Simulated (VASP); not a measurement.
# BAs (P1) in VASP: single point with PBE

Aim: the single point of BAs with PBE.

All numbers are computed with VASP 6.6.1; they aren't measurements. Logs are shortened: lines on timing, memory, paths and dates and some standing lists are left out, and cuts for length are marked.

## (1) The cell of the first run

The typed cell holds 16 atoms: a = 6.683 Å, b = 6.683 Å, c = 6.683 Å, α = 60.00°, β = 60.00°, γ = 60.00°.

## (2) Single point, PBE

Input file INCAR:

```
ALGO = Normal
EDIFF = 1E-7
ENCUT = 520
GGA = PE
ISIF = 2
ISMEAR = -1
LASPH = True
LCHARG = True
LELF = True
LREAL = Auto
LVHAR = True
LWAVE = False
NBANDS = 46
NELM = 80
PREC = Accurate
SIGMA = 0.02
```

Input file KPOINTS:

```
k-points
0
Gamma
  2 2 2
```

Input file POSCAR:

```
BAs
1.0
    0.0000000000      4.7258060000      4.7258060000
    4.7258060000      0.0000000000      4.7258060000
    4.7258060000      4.7258060000      0.0000000000
B As
8 8
Direct
   -0.0099351306     -0.0240457395      0.0182452475
    0.0076508642     -0.0283796034      0.5018110138
    0.0024800002      0.5069463283     -0.0015290513
    0.0235191627      0.5159238445      0.4852006197
    0.5190572783      0.0310683511     -0.0101180624
    0.4782107010      0.0291848629      0.4970855765
    0.5008829182      0.4787882744     -0.0151879912
    0.5024047750      0.4577112349      0.5157976227
    0.2567969358      0.2549280483      0.2316008105
    0.2520582732      0.2520047374      0.7517965189
    0.2448513545      0.7483730818      0.2564186934
    0.2372621728      0.7475854912      0.7613922366
    0.7518816896      0.2529155873      0.2535260652
    0.7545821813      0.2402485417      0.7519343790
    0.7512365087      0.7484824811      0.2458431429
    0.7491991842      0.7534077785      0.7466493546
```

Potentials or basis: VASP PAW PBE potentials, release 64 (B, As).

Command:

```console
> cat potpaw_PBE.64/B/POTCAR potpaw_PBE.64/As/POTCAR > POTCAR
> mpirun -np 1 vasp_std > vasp.out
```

OUTCAR:

```text
EDIFF = 1E-7
   ENCUT = 520
   GGA = PE
   ISIF = 2
   ISMEAR = -1
   LASPH = True
   LREAL = Auto
   NELM = 80
   PREC = Accurate

 ion  position               nearest neighbor table
   1  0.990  0.976  0.018-  15 2.20  12 2.30  11 2.33  14 2.38  13 2.43  10 2.54
   2  0.008  0.972  0.502-  11 2.22  16 2.26  12 2.32  13 2.39  14 2.45   9 2.52
   3  0.002  0.507  0.998-  12 2.25   9 2.31  15 2.31  10 2.37  13 2.38  16 2.39
   4  0.024  0.516  0.485-  11 2.14  10 2.35  16 2.37  15 2.43   9 2.44
   5  0.519  0.031  0.990-  14 2.11   9 2.21  15 2.32  10 2.40  16 2.47
   6  0.478  0.029  0.497-  10 2.26   9 2.31  13 2.36  16 2.46  12 2.47  15 2.52
   7  0.501  0.479  0.985-   9 2.21  14 2.23  12 2.31  13 2.47  16 2.48
   8  0.502  0.458  0.516-  10 2.16  13 2.22  14 2.32  11 2.45  12 2.53
   9  0.257  0.255  0.232-   5 2.21   7 2.21   3 2.31   6 2.31   4 2.44   2 2.52
  10  0.252  0.252  0.752-   8 2.16   6 2.26   4 2.35   3 2.37   5 2.40   1 2.54
  11  0.245  0.748  0.256-   4 2.14   2 2.22   1 2.33   8 2.45
  12  0.237  0.748  0.761-   3 2.25   1 2.30   7 2.31   2 2.32   6 2.47   8 2.53
  13  0.752  0.253  0.254-   8 2.22   6 2.36   3 2.38   2 2.39   1 2.43   7 2.47
  14  0.755  0.240  0.752-   5 2.11   7 2.23   8 2.32   1 2.38   2 2.45
  15  0.751  0.748  0.246-   1 2.20   3 2.31   5 2.32   4 2.43   6 2.52
  16  0.749  0.753  0.747-   2 2.26   4 2.37   3 2.39   6 2.46   5 2.47   7 2.48

  LATTYP: Found a face centered cubic cell.
 ALAT       =     9.4516120000

  Lattice vectors:

 A1 = (   0.0000000000,   4.7258060000,   4.7258060000)
 A2 = (   4.7258060000,   0.0000000000,   4.7258060000)
 A3 = (   4.7258060000,   4.7258060000,   0.0000000000)

Analysis of symmetry for initial positions (statically):
=====================================================================
 Subroutine PRICEL returns:
 Original cell was already a primitive cell.

 Routine SETGRP: Setting up the symmetry group for a
 face centered cubic supercell.

 Subroutine GETGRP returns: Found  1 space group operations
 (whereof  1 operations were pure point group operations)
 out of a pool of 48 trial point group operations.

The static configuration has the point symmetry C_1 .

Analysis of symmetry for dynamics (positions and initial velocities):
=====================================================================
 Subroutine PRICEL returns:
 Original cell was already a primitive cell.

 Routine SETGRP: Setting up the symmetry group for a
 face centered cubic supercell.

 Subroutine GETGRP returns: Found  1 space group operations
 (whereof  1 operations were pure point group operations)
 out of a pool of 48 trial point group operations.

The dynamic configuration has the point symmetry C_1 .

 Subroutine INISYM returns: Found  1 space group operations
 (whereof  1 operations are pure point group operations),
 and found     1 'primitive' translations

----------------------------------------------------------------------------------------

                                     Primitive cell

  volume of cell :     211.0851

  direct lattice vectors                    reciprocal lattice vectors
     0.000000000  4.725806000  4.725806000    -0.105802058  0.105802058  0.105802058
     4.725806000  0.000000000  4.725806000     0.105802058 -0.105802058  0.105802058
     4.725806000  4.725806000  0.000000000     0.105802058  0.105802058 -0.105802058

  length of vectors
     6.683298938  6.683298938  6.683298938     0.183254540  0.183254540  0.183254540

  position of ions in fractional coordinates (direct lattice)
     0.990064869  0.975954260  0.018245247
     0.007650864  0.971620397  0.501811014
     0.002480000  0.506946328  0.998470949
     0.023519163  0.515923845  0.485200620
     0.519057278  0.031068351  0.989881938
     0.478210701  0.029184863  0.497085576
[... 8 lines left out ...]
     0.751236509  0.748482481  0.245843143
     0.749199184  0.753407778  0.746649355

  ion indices of the primitive-cell ions
   primitive index   ion index
                 1           1
                 2           2
                 3           3
                 4           4
                 5           5
                 6           6
[... 8 lines left out ...]
                15          15
                16          16

----------------------------------------------------------------------------------------

 KPOINTS: k-points

Automatic generation of k-mesh.
 Grid dimensions read from file:
 generate k-points for:    2    2    2

 Generating k-lattice:

  Cartesian coordinates                     Fractional coordinates (reciprocal lattice)
    -0.052901029  0.052901029  0.052901029     0.500000000  0.000000000  0.000000000
     0.052901029 -0.052901029  0.052901029     0.000000000  0.500000000  0.000000000
     0.052901029  0.052901029 -0.052901029     0.000000000  0.000000000  0.500000000

  Length of vectors
     0.091627270  0.091627270  0.091627270

  Shift w.r.t. Gamma in fractional coordinates (k-lattice)
     0.000000000  0.000000000  0.000000000

 Subroutine IBZKPT returns following result:
 ===========================================

 Found      8 irreducible k-points:

 Following reciprocal coordinates:
            Coordinates               Weight
  0.000000  0.000000  0.000000      1.000000
  0.500000  0.000000  0.000000      1.000000
  0.000000  0.500000  0.000000      1.000000
  0.000000  0.000000  0.500000      1.000000
  0.500000  0.500000  0.500000      1.000000
  0.500000  0.500000  0.000000      1.000000
  0.000000  0.500000  0.500000      1.000000
  0.500000  0.000000  0.500000      1.000000
   k-points           NKPTS =      8   k-points in BZ     NKDIM =      8   number of bands    NBANDS=     46
   number of dos      NEDOS =    301   number of ions     NIONS =     16
   total plane-waves  NPLWV = 125000
   dimension x,y,z NGX =    50 NGY =   50 NGZ =   50
   dimension x,y,z NGXF=   100 NGYF=  100 NGZF=  100
   ions per type =               8   8
   NGX,Y,Z   is equivalent  to a cutoff of  12.44, 12.44, 12.44 a.u.
   NGXF,Y,Z  is equivalent  to a cutoff of  24.87, 24.87, 24.87 a.u.
 SYSTEM =  unknown system
   PREC   = accura    normal or accurate (medium, high low for compatibility)
   ISTART =      0    job   : 0-new  1-cont  2-samecut
   ICHARG =      2    charge: 1-file 2-atom 10-const
   ISPIN  =      1    spin polarized calculation?
   LNONCOLLINEAR =      F non collinear calculations
   LSORBIT =      F    spin-orbit coupling
   LASPH  =      T    aspherical Exc in radial PAW
   ENCUT  =  520.0 eV  38.22 Ry    6.18 a.u.  12.43 12.43 12.43*2*pi/ulx,y,z
   NELM   =     80;   NELMIN=  2; NELMDL= -5     # of ELM steps
   EDIFF  = 0.1E-06   stopping-criterion for ELM
   LREAL  =      T    real-space projection
   EDIFFG = 0.1E-05   stopping-criterion for IOM
   NSW    =      0    number of steps for IOM
   IBRION =     -1    ionic relax: 0-MD 1-quasi-New 2-CG
   NFREE  =      0    steps in history (QN), initial steepest desc. (CG)
   ISIF   =      2    stress and relaxation
   ISYM   =      2    0-nonsym 1-usesym 2-fastsym
   POTIM  = 0.5000    time-step for ionic-motion
   TEBEG  =    0.0;   TEEND  =   0.0 temperature during run
   PSTRESS=    0.0 pullay stress
   NELECT =      64.0000    total number of electrons
   NUPDOWN=      -1.0000    fix difference up-down
   EMIN   =  10.00;   EMAX   =-10.00  energy-range for DOS
   EFERMI =   0.00;   METHOD = LEGACY
   ISMEAR =    -1;   SIGMA  =   0.02  broadening in eV -4-tet -1-fermi 0-gaus
   EFERMI_NEDOS =   21; number of points for ismear=-14 and -15
   IALGO  =     38    algorithm
   IMIX   =      4    mixing-type and parameters
     AMIX     =   0.40;   BMIX     =  1.00
     AMIX_MAG =   1.60;   BMIX_MAG =  1.00
  volume/ion in A,a.u.               =      13.19        89.03
  Fermi-wavevector in a.u.,A,eV,Ry     =   1.099805  2.078330 16.457206  1.209571
  Thomas-Fermi vector in A             =   2.236205
   LORBIT       =      0    0 simple, 1 ext, 2 COOP (PROOUT), +10 PAW based schemes
   GGA     = PE    functional components
[... 5 lines left out ...]
 non-spin polarized calculation
  energy-cutoff  :      520.00
  volume of cell :      211.09
 maximum number of plane-waves:      5769
 NGX is ok and might be reduce to    50
   NGX = 25   NGY = 25   NGZ = 25

 number of electron      64.0000000 magnetization

 Free energy of the ion-electron system (eV)
  ---------------------------------------------------
  ext. energy  EPLUGINS =         0.00000000
  ---------------------------------------------------
  free energy    TOTEN  =       -74.58794519 eV

  energy without entropy =      -74.58341953  energy(sigma->0) =      -74.58568236

 E-fermi :   6.3982     XC(G=0): -11.0921

 val. band max:        6.3341382993   @ k =   0.5000   0.5000   0.5000
 cond. band min:       6.4442827383   @ k =   0.0000   0.0000   0.0000
 fundamental gap:      0.1101444390
 Fermi energy:         6.3981725771

 k-point     1 :       0.0000    0.0000    0.0000
  band No.  band energies     occupation
      1      -8.8591      2.00000
      2      -5.6308      2.00000
      3      -5.5355      2.00000
      4      -5.4226      2.00000
      5      -5.3781      2.00000
      6      -4.2885      2.00000
[... 36 lines left out ...]
     43       8.9014      0.00000
     44       8.9572      0.00000

 k-point     2 :       0.5000    0.0000    0.0000
  band No.  band energies     occupation
      1      -7.8276      2.00000
      2      -7.7284      2.00000
      3      -5.4134      2.00000
      4      -5.2529      2.00000
      5      -5.1391      2.00000
      6      -5.0636      2.00000
[... 36 lines left out ...]
     43      10.5892      0.00000
     44      10.7144      0.00000

 k-point     3 :       0.0000    0.5000    0.0000
  band No.  band energies     occupation
      1      -7.8468      2.00000
      2      -7.7102      2.00000
      3      -5.3644      2.00000
      4      -5.3514      2.00000
      5      -5.1395      2.00000
      6      -4.9872      2.00000
[... 224 lines left out ...]
     43      10.2022      0.00000
     44      10.2876      0.00000

 k-point     8 :       0.5000    0.0000    0.5000
  band No.  band energies     occupation
      1      -7.4421      2.00000
      2      -7.3646      2.00000
      3      -6.4326      2.00000
      4      -6.2204      2.00000
      5      -5.7060      2.00000
      6      -5.6159      2.00000
[... 36 lines left out ...]
     43      10.1686      0.00000
     44      10.2792      0.00000
 [bands above 44 left out]

------------------------ aborting loop because EDIFF is reached ----------------------------------------

  FORCE on cell =-STRESS in cart. coord.  units (eV):
  Direction    XX          YY          ZZ          XY          YZ          ZX
  --------------------------------------------------------------------------------------
  -------------------------------------------------------------------------------------
  Total       -3.0285080     -5.6866640     -0.6533211      0.0821433      0.1118731     -0.0502868
  in kB      -22.9869655    -43.1628872     -4.9588343      0.6234838      0.8491388     -0.3816865
  external PRESSURE =     -23.7028957 kB  Pullay stress =       0.0000000 kB

 VOLUME and BASIS-vectors are now :
 -----------------------------------------------------------------------------
  energy-cutoff  :      520.00
  volume of cell :      211.09
      direct lattice vectors                 reciprocal lattice vectors
     0.000000000  4.725806000  4.725806000    -0.105802058  0.105802058  0.105802058
     4.725806000  0.000000000  4.725806000     0.105802058 -0.105802058  0.105802058
     4.725806000  4.725806000  0.000000000     0.105802058  0.105802058 -0.105802058

 POSITION                                       TOTAL-FORCE (eV/Angst)
 -----------------------------------------------------------------------------------
      4.69839      4.76508      9.29103         0.166778      0.067304     -0.198723
      6.96315      2.40762      4.62785         0.103903     -0.068903     -0.539109
      7.11431      4.73030      2.40745         0.082975     -0.215204      0.268274
      4.73112      2.40411      2.54930         0.242091     -0.111251     -0.039758
      4.82481      7.13095      2.59979        -0.120811     -0.055023     -0.142342
      2.48705      4.60906      2.39785        -0.058869      0.260507      0.630799
[... 8 lines left out ...]
      4.69899      4.71201      7.08738         0.012221      0.112377      0.668954
      7.08898      7.06909      7.10103        -0.130154     -0.250686      0.929090
 -----------------------------------------------------------------------------------
    total drift:                                0.016173      0.001214      0.002902

  FREE ENERGIE OF THE ION-ELECTRON SYSTEM (eV)
  ---------------------------------------------------
  free  energy   TOTEN  =       -74.5879451884 eV

  energy  without entropy=      -74.5834195279  energy(sigma->0) =      -74.58568236
```

Wall time 4.4 min (1 thread of AMD EPYC 7R13, shared host); peak memory 0.33 GiB.

Results:

| Property | Result |
| --- | --- |
| Free energy | -74.5879 eV |
| Pressure | -2.4 GPa |
| Largest force | 1.272 eV/Å |
| Band gap on the k mesh | zero (band 32 reaches 7.05 eV, above the bottom of band 33 at 6.20 eV) |

Forces in eV/Å, atoms in the order of the input:
```
B    0.167  0.067 -0.199
B    0.104 -0.069 -0.539
B    0.083 -0.215  0.268
B    0.242 -0.111 -0.040
B   -0.121 -0.055 -0.142
B   -0.059  0.261  0.631
B    0.190 -0.136 -0.152
B   -0.044 -0.051  0.020
As  -0.262  0.366  1.027
As   0.117 -0.147  0.635
As   0.154  0.140 -0.782
As  -0.015  0.094 -0.944
As  -0.182 -0.005 -1.259
As  -0.256 -0.001 -0.121
As   0.012  0.112  0.669
As  -0.130 -0.251  0.929
```

Caveat: the k points lie up to 0.58 Å⁻¹ apart; forces of over 1 eV/Å act on the atoms, so gaps and moduli don't describe the material at rest.
